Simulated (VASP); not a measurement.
# Mg9Zn7Si16P32 (P1) in VASP: notebook, part 2 of 2

VASP 6.6.1.

**3. Single point, PBEsol**

Contents of INCAR:

```
ALGO = Normal ; EDIFF = 1E-7
ENCUT = 520 ; GGA = PS
ISIF = 2 ; ISMEAR = -1
ISYM = 0 ; LASPH = T
LCHARG = T ; LELF = T
LREAL = Auto ; LVHAR = T
LWAVE = F ; NBANDS = 201
NELM = 60 ; PREC = Accurate
SIGMA = 0.05
```

Contents of KPOINTS:

```
Automatic mesh
0
Gamma
  1 1 1
  0.25 0.25 0.25
```

Contents of POSCAR:

```
Mg9Zn7Si16P32
1.0
   11.0692159947     -0.0000616590     -0.0000141686
   -0.0000616562     11.0697171508     -0.0000141686
   -0.0000129269     -0.0000129275     10.3660516139
Mg Zn Si P
9 7 16 32
Direct
    0.0000450000      0.9998820000      0.0000060000
    0.0004830000      0.4980380000      0.0013250000
    0.5007070000      0.0026370000      0.9993620000
    0.9988700000      0.2489800000      0.2513410000
    0.5024810000      0.7493420000      0.2505590000
    0.7511170000      0.9996390000      0.7474480000
    0.7485100000      0.4992190000      0.7496690000
    0.2489140000      0.2485900000      0.4990960000
    0.7496570000      0.2507530000      0.4988560000
    0.4977670000      0.4998260000      0.0002180000
    0.9998300000      0.7500140000      0.2508630000
    0.5004910000      0.2516660000      0.2520380000
    0.2511250000      0.9988220000      0.7506230000
    0.2507550000      0.5013910000      0.7498620000
    0.2491500000      0.7520910000      0.5007100000
    0.7513980000      0.7494250000      0.5020020000
    0.0037310000      0.9913140000      0.5004170000
    0.0040080000      0.5081100000      0.4986020000
    0.4984170000      0.9978060000      0.5011980000
    0.4967450000      0.5053840000      0.5000040000
    0.2520670000      0.9976970000      0.2477870000
    0.2523350000      0.5043190000      0.2496150000
    0.7507310000      0.9972740000      0.2541190000
    0.7471210000      0.5040920000      0.2509040000
    0.2559610000      0.2532430000      0.9999200000
    0.2514750000      0.7474070000      0.9979350000
    0.7447590000      0.2533370000      0.0032580000
    0.7504220000      0.7476410000      0.9977440000
    0.0060720000      0.2508420000      0.7498090000
    0.0072280000      0.7496800000      0.7483580000
    0.4938940000      0.2533080000      0.7497560000
    0.4952630000      0.7486390000      0.7484210000
    0.1470600000      0.1279990000      0.1253830000
    0.1392050000      0.6298680000      0.1284740000
    0.6400420000      0.1283480000      0.1341890000
    0.6381520000      0.6197690000      0.1167860000
    0.1110870000      0.1149770000      0.6301070000
    0.1208040000      0.6260690000      0.6250990000
    0.6018900000      0.1267750000      0.6259760000
    0.6096080000      0.6315370000      0.6193510000
    0.3685160000      0.3772960000      0.1272330000
    0.3583340000      0.8731070000      0.1220900000
    0.8533930000      0.3759810000      0.1286270000
    0.8583560000      0.8687660000      0.1289900000
    0.3804410000      0.1079350000      0.3687220000
    0.3690720000      0.6153070000      0.3801730000
    0.8783230000      0.1015310000      0.3785930000
    0.8732850000      0.6188630000      0.3755030000
    0.1245030000      0.3976930000      0.3721210000
    0.1275680000      0.8818140000      0.3724540000
    0.6181120000      0.3937640000      0.3726880000
    0.6305570000      0.8876180000      0.3844240000
    0.1331280000      0.3622840000      0.8710550000
    0.1325340000      0.8610440000      0.8705780000
    0.6154340000      0.3606950000      0.8799840000
    0.6230560000      0.8547180000      0.8735980000
    0.3871650000      0.3831790000      0.6280140000
    0.3807460000      0.8751380000      0.6252100000
    0.9003300000      0.3772120000      0.6228500000
    0.8920690000      0.8659320000      0.6214610000
    0.3694960000      0.1390650000      0.8690990000
    0.3746690000      0.6306870000      0.8747780000
    0.8738890000      0.1500420000      0.8762160000
    0.8794850000      0.6442830000      0.8732770000
```

Potentials or basis: VASP PAW PBE potentials, release 64 (Mg, Zn, Si, P).

Command:

```console
> cat potpaw_PBE.64/Mg/POTCAR potpaw_PBE.64/Zn/POTCAR potpaw_PBE.64/Si/POTCAR potpaw_PBE.64/P/POTCAR > POTCAR
> mpirun -np 1 vasp_std > vasp.out
```

It took 40 min on 1 thread of AMD EPYC, shared host; peak memory 1.2 GiB.

Results (log left out):

| Property | Result |
| --- | --- |
| Free energy | -325.9240 eV |
| Pressure | 0.1 GPa |
| Largest force | 0.080 eV/Å |
| Band gap on the k mesh | 1.84 eV (least direct gap 1.84 eV) |

Forces in eV/Å, atoms in the order of the input:
```
Mg   0.025  0.032  0.004
Mg   0.025  0.031 -0.005
Mg   0.026  0.024 -0.003
Mg   0.029  0.023 -0.003
Mg   0.023  0.032  0.001
Mg   0.031  0.025  0.002
Mg   0.037  0.028  0.006
Mg   0.028  0.032  0.002
Mg   0.024  0.032  0.000
Zn   0.003 -0.008  0.004
Zn  -0.005 -0.007  0.002
Zn  -0.004  0.004 -0.002
Zn  -0.002  0.005  0.001
Zn  -0.012  0.000 -0.006
Zn  -0.002 -0.013  0.000
Zn   0.005 -0.008 -0.001
Si  -0.052 -0.025 -0.003
Si  -0.051 -0.048 -0.007
Si  -0.052 -0.030  0.018
Si  -0.053 -0.039 -0.009
Si  -0.055 -0.058 -0.003
Si  -0.031 -0.048 -0.005
Si  -0.021 -0.047  0.008
Si  -0.033 -0.062 -0.002
Si  -0.062 -0.018 -0.014
Si  -0.044 -0.030  0.008
Si  -0.049 -0.026  0.005
Si  -0.053 -0.051 -0.006
Si  -0.032 -0.051 -0.009
Si  -0.020 -0.051 -0.007
Si  -0.036 -0.044  0.002
Si  -0.028 -0.047  0.013
P   -0.011 -0.001 -0.011
P    0.018  0.009 -0.019
P    0.009  0.023 -0.022
P    0.023  0.048 -0.008
P    0.000  0.027  0.007
P    0.014  0.034  0.009
P   -0.014  0.007  0.013
P    0.012  0.021  0.017
P    0.011  0.030 -0.009
P    0.000  0.007  0.010
P   -0.001  0.006  0.026
P    0.002  0.036  0.027
P    0.027 -0.005  0.031
P    0.024 -0.004  0.013
P    0.011 -0.007  0.018
P    0.017  0.013 -0.006
P    0.016  0.001 -0.016
P    0.039  0.040 -0.016
P    0.031  0.001  0.010
P    0.010  0.016 -0.027
P    0.023  0.004  0.022
P    0.011  0.007  0.009
P    0.028  0.002  0.015
P    0.000 -0.010  0.006
P    0.012  0.010 -0.025
P    0.049  0.033 -0.003
P   -0.015  0.018 -0.026
P    0.012  0.036  0.008
P    0.040  0.027 -0.008
P    0.024  0.045  0.005
P    0.019 -0.023 -0.030
P    0.003 -0.011 -0.012
```

Stress tensor (GPa, compression positive):
```
 0.07 -0.51 -0.02
-0.51  0.07  0.04
-0.02  0.04  0.07
```

Levels at points of the mesh, in eV from the valence-band top:
| k point | band 160 | band 161 | band 162 | band 163 | band 164 | band 165 | band 166 | band 167 |
| --- | --- | --- | --- | --- | --- | --- | --- | --- |
| (0.25, 0.25, 0.25) | -0.20 | -0.17 | -0.15 | 0.00 | 1.84 | 1.97 | 2.01 | 2.30 |

Caveat: the PAW data sets were made with another functional, which shifts forces and pressure a little; a shifted mesh leaves out Γ, where band edges can lie. A k mesh can miss the band edges.

**4. Single point, PBEsol**

Contents of INCAR:

```
SYSTEM = Mg9Zn7Si16P32
PREC = Accurate
ENCUT = 520
EDIFF = 1E-6
ISMEAR = -1
SIGMA = 0.05
LREAL = Auto
LASPH = .TRUE.
NELM = 100
ALGO = Normal
ISIF = 2
LWAVE = .FALSE.
LCHARG = .FALSE.
GGA = PS
NBANDS = 201
ISYM = 0
```

KPOINTS is that of step 3.

Contents of POSCAR:

```
Mg9Zn7Si16P32
1.0
   11.1309430000     -0.0000620000     -0.0000140000
   -0.0000620000     11.1309430000     -0.0000140000
   -0.0000130000     -0.0000130000     10.2419220000
Mg Zn Si P
9 7 16 32
Direct
    0.9968230000      0.0014900000      0.0015450000
    0.0001080000      0.4982420000      0.9986990000
    0.5032080000      0.9992550000      0.0045580000
    0.9995140000      0.2507920000      0.2487800000
    0.5001070000      0.7552140000      0.2461200000
    0.7500340000      0.0013890000      0.7504090000
    0.7484800000      0.5016250000      0.7547990000
    0.2526810000      0.2532480000      0.4986610000
    0.7493120000      0.2503620000      0.5032480000
    0.4996300000      0.4998730000      0.9994500000
    0.9980530000      0.7523490000      0.2461420000
    0.4997750000      0.2493670000      0.2488570000
    0.2537940000      0.0011380000      0.7523770000
    0.2499130000      0.5005270000      0.7509630000
    0.2494720000      0.7528630000      0.4992070000
    0.7495890000      0.7485980000      0.5007820000
    0.9981750000      0.0009980000      0.5000120000
    0.9990070000      0.5016630000      0.5021760000
    0.5001920000      0.0007880000      0.5019010000
    0.4991030000      0.4994340000      0.4996520000
    0.2549930000      0.0023290000      0.2539000000
    0.2513770000      0.5013100000      0.2490760000
    0.7497030000      0.0010920000      0.2500910000
    0.7495170000      0.5028300000      0.2494690000
    0.2534350000      0.2522860000      0.0013200000
    0.2476780000      0.7476170000      0.9998400000
    0.7486030000      0.2475330000      0.0017700000
    0.7514610000      0.7524720000      0.9988330000
    0.0030630000      0.2493670000      0.7498770000
    0.9994330000      0.7519930000      0.7470720000
    0.4980870000      0.2487530000      0.7518870000
    0.5027900000      0.7482960000      0.7512270000
    0.1413470000      0.1263420000      0.1240570000
    0.1413530000      0.6238470000      0.1246100000
    0.6387230000      0.1253940000      0.1277860000
    0.6412320000      0.6231370000      0.1231720000
    0.1111810000      0.1241740000      0.6224590000
    0.1103390000      0.6274790000      0.6262130000
    0.6080340000      0.1252980000      0.6257550000
    0.6094720000      0.6240720000      0.6243140000
    0.3618960000      0.3734370000      0.1236660000
    0.3647370000      0.8743920000      0.1257200000
    0.8603960000      0.3767420000      0.1226600000
    0.8589860000      0.8747750000      0.1226780000
    0.3755910000      0.1093140000      0.3738460000
    0.3738300000      0.6073980000      0.3754020000
    0.8768330000      0.1078290000      0.3756570000
    0.8755290000      0.6111650000      0.3710300000
    0.1205730000      0.3912880000      0.3803240000
    0.1257150000      0.8878940000      0.3753780000
    0.6242960000      0.3878040000      0.3737010000
    0.6267200000      0.8883910000      0.3759170000
    0.1275620000      0.3600180000      0.8737330000
    0.1233690000      0.8602900000      0.8790740000
    0.6280680000      0.3620690000      0.8740430000
    0.6272660000      0.8582220000      0.8753790000
    0.3850540000      0.3751890000      0.6267450000
    0.3918420000      0.8734310000      0.6263410000
    0.8907610000      0.3753340000      0.6247350000
    0.8922520000      0.8770000000      0.6230460000
    0.3774160000      0.1411640000      0.8761010000
    0.3775800000      0.6409150000      0.8755190000
    0.8762090000      0.1403690000      0.8718850000
    0.8705670000      0.6404400000      0.8712830000
```

Potentials or basis: VASP PAW PBE potentials, release 64 (Mg, Zn, Si, P).

Command:

```console
> cat potpaw_PBE.64/Mg/POTCAR potpaw_PBE.64/Zn/POTCAR potpaw_PBE.64/Si/POTCAR potpaw_PBE.64/P/POTCAR > POTCAR
> mpirun -np 1 vasp_std > vasp.out
```

OUTCAR:

```text
SYSTEM = Mg9Zn7Si16P32
   PREC = Accurate
   ENCUT = 520
   EDIFF = 1E-6
   ISMEAR = -1
   LREAL = Auto
   LASPH = .TRUE.
   NELM = 100
   ISIF = 2
   GGA = PS
   ISYM = 0

 ion  position               nearest neighbor table
   1  0.997  0.001  0.002-  44 2.43  63 2.44  54 2.46  33 2.47
   2  0.000  0.498  0.999-  43 2.42  53 2.45  34 2.47  64 2.51
   3  0.503  0.999  0.005-  35 2.42  42 2.42  56 2.47  61 2.49
   4  1.000  0.251  0.249-  43 2.46  33 2.46  49 2.47  47 2.47
   5  0.500  0.755  0.246-  42 2.36  52 2.44  36 2.49  46 2.54
   6  0.750  0.001  0.750-  63 2.43  39 2.46  56 2.46  60 2.47
[... 56 lines left out ...]
  63  0.876  0.140  0.872-  29 2.24  27 2.28   6 2.43   1 2.44
  64  0.871  0.640  0.871-  28 2.24  30 2.28   7 2.38   2 2.51

IMPORTANT INFORMATION: All symmetrisations will be switched off!
NOSYMM: (Re-)initialisation of all symmetry stuff for point group C_1.

----------------------------------------------------------------------------------------

                                     Primitive cell

[... 423 lines left out ...]

 k-point     2 :      -0.2500   -0.2500    0.2500
  band No.  band energies     occupation
      1      -8.2842      2.00000
      2      -7.9621      2.00000
      3      -7.9296      2.00000
      4      -7.7971      2.00000
      5      -7.6784      2.00000
      6      -7.6150      2.00000
[... 167 lines left out ...]
    174       6.7557      0.00000
    175       6.7945      0.00000
 [bands above 175 left out]

------------------------ aborting loop because EDIFF is reached ----------------------------------------

  FORCE on cell =-STRESS in cart. coord.  units (eV):
  Direction    XX          YY          ZZ          XY          YZ          ZX
  --------------------------------------------------------------------------------------
  -------------------------------------------------------------------------------------
  Total        1.2796937      1.7117783      6.8190426     -1.7317908     -0.4889819      3.4926194
  in kB        1.6157391      2.1612884      8.6097117     -2.1865561     -0.6173877      4.4097753
  external PRESSURE =       4.1289130 kB  Pullay stress =       0.0000000 kB

 VOLUME and BASIS-vectors are now :
 -----------------------------------------------------------------------------
  energy-cutoff  :      520.00
  volume of cell :     1268.95
      direct lattice vectors                 reciprocal lattice vectors
    11.130943000 -0.000062000 -0.000014000     0.089839648  0.000000500  0.000000114
    -0.000062000 11.130943000 -0.000014000     0.000000500  0.089839648  0.000000114
    -0.000013000 -0.000013000 10.241922000     0.000000123  0.000000123  0.097637924

 POSITION                                       TOTAL-FORCE (eV/Angst)
 -----------------------------------------------------------------------------------
     11.09558      0.01652      0.01581         0.321772      0.055985     -0.045955
      0.00116      5.54589     10.22859         0.008533      0.355967     -0.243952
      5.60112     11.12262      0.04666        -0.172139     -0.004075     -0.436011
     11.12551      2.79149      2.54797         0.036080      0.055625      0.079851
      5.56661      8.40621      2.52072         0.226870     -0.867368      0.421154
      8.34858      0.01540      7.68562        -0.022114     -0.217878     -0.171979
[... 56 lines left out ...]
      9.75301      1.56237      8.92976        -0.208178      0.798347      0.324768
      9.69018      7.12864      8.92359         0.843706      0.980589      0.259748
 -----------------------------------------------------------------------------------
    total drift:                                0.017184      0.004872      0.000933

  FREE ENERGIE OF THE ION-ELECTRON SYSTEM (eV)
  ---------------------------------------------------
  free  energy   TOTEN  =      -324.4112552156 eV

  energy  without entropy=     -324.4112551350  energy(sigma->0) =     -324.41125518
```

OSZICAR:

```text
N       E                     dE             d eps       ncg     rms          rms(c)
DAV:   1     0.189465142312E+04    0.18947E+04   -0.12996E+05   812   0.147E+03
DAV:   2    -0.527175108706E+02   -0.19474E+04   -0.18406E+04   884   0.315E+02
DAV:   3    -0.321888007775E+03   -0.26917E+03   -0.26357E+03   950   0.121E+02
DAV:   4    -0.335206457261E+03   -0.13318E+02   -0.13202E+02   936   0.288E+01
DAV:   5    -0.335733128222E+03   -0.52667E+00   -0.52538E+00  1016   0.530E+00    0.295E+01
DAV:   6    -0.325364067877E+03    0.10369E+02   -0.20022E+01  1152   0.506E+01    0.192E+01
DAV:   7    -0.324647610547E+03    0.71646E+00   -0.26313E+01   912   0.955E+00    0.727E+00
DAV:   8    -0.324467855449E+03    0.17976E+00   -0.96725E-01  1088   0.350E+00    0.356E+00
DAV:   9    -0.324413436201E+03    0.54419E-01   -0.32171E-01  1120   0.279E+00    0.940E-01
DAV:  10    -0.324410048110E+03    0.33881E-02   -0.51322E-02  1088   0.184E+00    0.398E-01
DAV:  11    -0.324410718851E+03   -0.67074E-03   -0.87979E-03  1144   0.603E-01    0.261E-01
DAV:  12    -0.324411126038E+03   -0.40719E-03   -0.21486E-03  1008   0.138E-01    0.115E-01
DAV:  13    -0.324411250064E+03   -0.12403E-03   -0.56315E-04  1056   0.186E-01    0.595E-02
DAV:  14    -0.324411251852E+03   -0.17881E-05   -0.11039E-04  1048   0.932E-02    0.283E-02
DAV:  15    -0.324411254334E+03   -0.24814E-05   -0.43190E-05  1072   0.307E-02    0.106E-02
DAV:  16    -0.324411255216E+03   -0.88210E-06   -0.63939E-06   656   0.182E-02
   1 F= -.32441126E+03 E0= -.32441126E+03  d E =-.806723E-07
```

stdout:

```text
POSCAR found type information on POSCAR MgZnSiP
 POSCAR found :  4 types and      64 ions
 scaLAPACK will be used
 -----------------------------------------------------------------------------
|                                                                             |
|                                                                             |
|     You enforced a specific xc type in the INCAR file but a different       |
|     I HOPE YOU KNOW WHAT YOU ARE DOING!                                     |
|                                                                             |
 -----------------------------------------------------------------------------

 LDA part: xc-table for (Slater+PW92), standard interpolation
 POSCAR, INCAR and KPOINTS ok, starting setup
 FFT: planning ... GRIDC
 FFT: planning ... GRID_SOFT
 FFT: planning ... GRID
 WAVECAR not read
 entering main loop
```

Run time: 29 min. Hardware: 1 thread of Intel Xeon (Emerald Rapids), shared host; peak memory 1.2 GiB.

What came out:

```
Free energy            : -324.4113 eV
Pressure               : 0.4 GPa
Largest force          : 1.778 eV/Å
Band gap on the k mesh : 1.76 eV
```

Forces on the atoms (eV/Å):
```
Mg   0.322  0.056 -0.046
Mg   0.009  0.356 -0.244
Mg  -0.172 -0.004 -0.436
Mg   0.036  0.056  0.080
Mg   0.227 -0.867  0.421
Mg  -0.022 -0.218 -0.172
Mg   0.100 -0.135 -0.586
Mg  -0.287 -0.270 -0.131
Mg   0.092 -0.109 -0.225
Zn   0.093 -0.041 -0.005
Zn   0.192 -0.074  0.145
Zn  -0.045  0.095  0.089
Zn  -0.168 -0.142 -0.026
Zn   0.021  0.179  0.009
Zn   0.077 -0.203  0.085
Zn   0.142  0.027 -0.057
Si   0.695 -0.344 -0.151
Si  -0.030  0.277 -0.046
Si   0.107 -0.322 -0.253
Si  -0.219 -0.275  0.071
Si  -0.728 -0.722 -0.911
Si  -0.380 -0.571  0.443
Si   0.133 -0.348  0.317
Si  -0.028 -0.606 -0.159
Si  -0.453 -0.437 -0.406
Si   0.635  0.498  0.148
Si   0.315  0.442 -0.214
Si  -0.185 -0.765  0.029
Si  -0.035  0.145 -0.267
Si   0.028 -0.136  0.486
Si   0.236  0.696 -0.207
Si  -0.085  0.184 -0.149
P    0.894 -0.109  0.229
P   -0.311  0.459  0.371
P    0.168  0.541  0.379
P   -0.225  0.041 -0.483
P    0.157 -0.465  0.554
P    0.753 -0.181 -0.160
P   -0.583  0.072  0.120
P    0.115  0.405 -0.452
P    0.800  0.489  0.365
P   -1.743  0.201 -0.286
P   -0.947 -0.258  0.220
P   -0.034 -0.196  0.731
P    0.956  0.423  0.158
P   -0.193  0.628  0.287
P   -0.375 -0.174 -0.213
P    0.044  0.806  0.412
P    0.563  0.695 -0.709
P   -0.007 -0.229 -0.159
P   -0.407  0.291 -0.330
P    0.398  0.317  0.523
P    0.481 -0.009 -0.243
P    0.495  0.016 -0.729
P   -1.095 -0.677  0.584
P   -0.260 -0.227 -0.072
P    0.754  0.691  0.508
P   -0.796  0.122 -0.006
P    0.594  0.061  0.379
P   -0.516 -0.680 -0.221
P   -0.626 -0.363 -0.021
P   -0.311 -0.890  0.047
P   -0.208  0.798  0.325
P    0.844  0.981  0.260
```

Levels at points of the mesh, in eV from the valence-band top:
```csv
k point,band 159,band 160,band 161,band 162,band 163,band 164,band 165,band 166,band 167,band 168
"(0.25, 0.25, 0.25)",-0.32,-0.26,-0.17,-0.16,0.00,1.76,1.94,2.00,2.29,2.32
```

Caveat: the PAW data sets were made with another functional, which shifts forces and pressure a little; a shifted mesh leaves out Γ, where band edges can lie.

**5. The runs side by side**

```csv
level,cell,k mesh,grid for exact exchange (PRECFOCK),share of exact exchange,screening parameter,gap on the mesh (eV),pressure (GPa),largest force (eV/Å)
HSE06,"a = 11.069, b = 11.070, c = 10.366 Å, 64 atoms, atomic positions A",1 × 1 × 1,Fast,0.25,0.2079 1/Å,1.99,0.8,0.50
PBEsol,"a = 11.069, b = 11.070, c = 10.366 Å, 64 atoms, atomic positions A","1 × 1 × 1, shifted",-,-,-,1.84,0.1,0.08
PBEsol,"a = 11.131, b = 11.131, c = 10.242 Å, 64 atoms, atomic positions B","1 × 1 × 1, shifted",-,-,-,1.76,0.4,1.78
```

Alike in all rows: task single point; potentials or basis VASP PAW PBE potentials, release 64 (Mg, Zn, Si, P); no spin polarisation; cutoff (eV) 520; smearing fermi-dirac 0.05 eV.

Caveats: some runs use coarse meshes; the PAW data sets were made with another functional, which shifts forces and pressure a little; a shifted mesh leaves out Γ, where band edges can lie (at least some runs).

Absolute energies hang on the potentials; compare differences alone.
